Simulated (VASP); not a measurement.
Crystal: SnTeS4.

```
CELL_PARAMETERS angstrom
4.25000 -4.25000 0.00000
4.25000 4.25000 0.00000
0.00000 0.00000 3.95000
ATOMIC_POSITIONS crystal
Sn 0.00000 0.00000 0.00000
Te 0.50000 0.50000 0.50000
S 0.30500 0.30500 0.00000
S 0.69500 0.69500 0.00000
S 0.19500 0.80500 0.50000
S 0.80500 0.19500 0.50000
```

* Program: VASP 6.6.1
* Task: relaxation of cell and atoms
* Functional: PBE
* Potentials or basis: VASP PAW PBE potentials, release 64 (Sn_d, Te, S)
* Cutoff: 500 eV
* k mesh: 2 × 2 × 3
* Occupations: gaussian, width 0.15 eV
* Spin: no spin polarisation

At the start: pressure 4.6 GPa; volume 23.78 Å³/atom.

**Question.** How do energy, volume and symmetry change on relaxing?

**Answer.** Over 7 steps the energy falls by 28.7 meV/atom and the volume is 25.52 Å³/atom (+7.3 %); space group Cmmm (No. 65, to 0.1 Å) before and after.

The path:
```tsv
step	energy change (eV)	largest force (eV/Å)	pressure (GPa)	volume (Å³)
1	0.0000	0.5134	4.56	142.69
2	-0.1154	0.2709	-1.93	157.14
3	-0.1429	0.2621	-0.17	152.48
4	-0.1571	0.1256	-0.10	152.53
5	-0.1683	0.1165	0.10	152.60
6	-0.1683	0.1328	0.11	152.60
7	-0.1723	0.0670	-0.07	153.15
```

Final structure:
```
Sn Te S
1.0
     4.42099   -4.39139    0.00000
     4.42099    4.39139    0.00000
     0.00000    0.00000    3.94421
Sn Te S
1 1 4
Direct
  0.00000 0.00000 0.00000
  0.50000 0.50000 0.50000
  0.29939 0.29939 0.00000
  0.70061 0.70061 0.00000
  0.19020 0.80980 0.50000
  0.80980 0.19020 0.50000
```

Caveat: the k points lie up to 0.53 Å⁻¹ apart in the final cell; the relaxation stopped at a loose force limit of 0.08 eV/Å, so its end isn't a converged minimum.

Timing: the PBE cell relaxation behind this (6 atoms in its input) needed 3.2 min of wall time on one MPI rank of Intel Xeon 8481C. Command: `mpirun -np 1 vasp_std > vasp.out`. The host was shared, so the time is rough.
